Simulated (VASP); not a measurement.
## Al2O3: single point with PBE+D3(BJ)

The system is Al2O3.

```xyz
10
Lattice="2.3895 1.3796 4.3452 -2.3895 1.3796 4.3452 0.0000 -2.7591 4.3452" Properties=species:S:1:pos:R:3 pbc="T T T"
Al    0.0000    0.0000    4.5895
Al    0.0000    0.0000    1.9283
Al    0.0000    0.0000    8.4460
Al    0.0000    0.0000   11.1073
O    -0.9253    1.3796    7.6041
O    -0.7321   -1.4911    7.6041
O     1.6574    0.1115    7.6041
O     0.9253   -1.3796    5.4315
O     0.7321    1.4911    5.4315
O    -1.6574   -0.1115    5.4315
```

* Program: VASP 6.6.1
* Task: single point
* Functional: PBE
* Dispersion: D3(BJ)
* Potentials or basis: VASP PAW PBE potentials, release 64 (Al, O)
* Cutoff: 600 eV
* k mesh: 6 × 6 × 6
* Occupations: gaussian, width 0.02 eV
* Spin: no spin polarisation
* Dipole correction: no
* Further INCAR settings: ALGO = Normal; EDIFF = 1e-06; NBANDS = 35

* Pressure: -0.4 GPa
* Largest force: 0.008 eV/Å
* Band gap on the k mesh: 6.08 eV
* Dispersion energy per atom: -0.234 eV

Forces on the atoms (eV/Å):
```
Al   0.000  0.000  0.008
Al   0.000  0.000 -0.008
Al   0.000  0.000 -0.008
Al   0.000  0.000  0.008
O    0.001  0.000  0.000
O   -0.001  0.001  0.000
O   -0.001 -0.001  0.000
O   -0.001  0.000  0.000
O    0.001 -0.001  0.000
O    0.001  0.001  0.000
```

Levels at points of the mesh, in eV from the valence-band top:
```
           k point  band 21  band 22  band 23  band 24  band 25  band 26  band 27  band 28
(0.00, 0.00, 0.00)    -0.48    -0.04    -0.04     0.00     6.08     9.04    10.60    11.44
(0.50, 0.00, 0.00)    -0.89    -0.89    -0.27    -0.27     9.35     9.35     9.53     9.53
(0.50, 0.50, 0.00)    -1.00    -0.90    -0.73    -0.25     9.58     9.59     9.82    10.31
(0.50, 0.50, 0.50)    -0.37    -0.37    -0.37    -0.37     8.55     8.55    11.01    11.01
```

Wall time 2.2 min on 1 thread of Intel Xeon 8481C, on a shared host, peak memory 0.3 GiB.

A k mesh can miss the band edges.
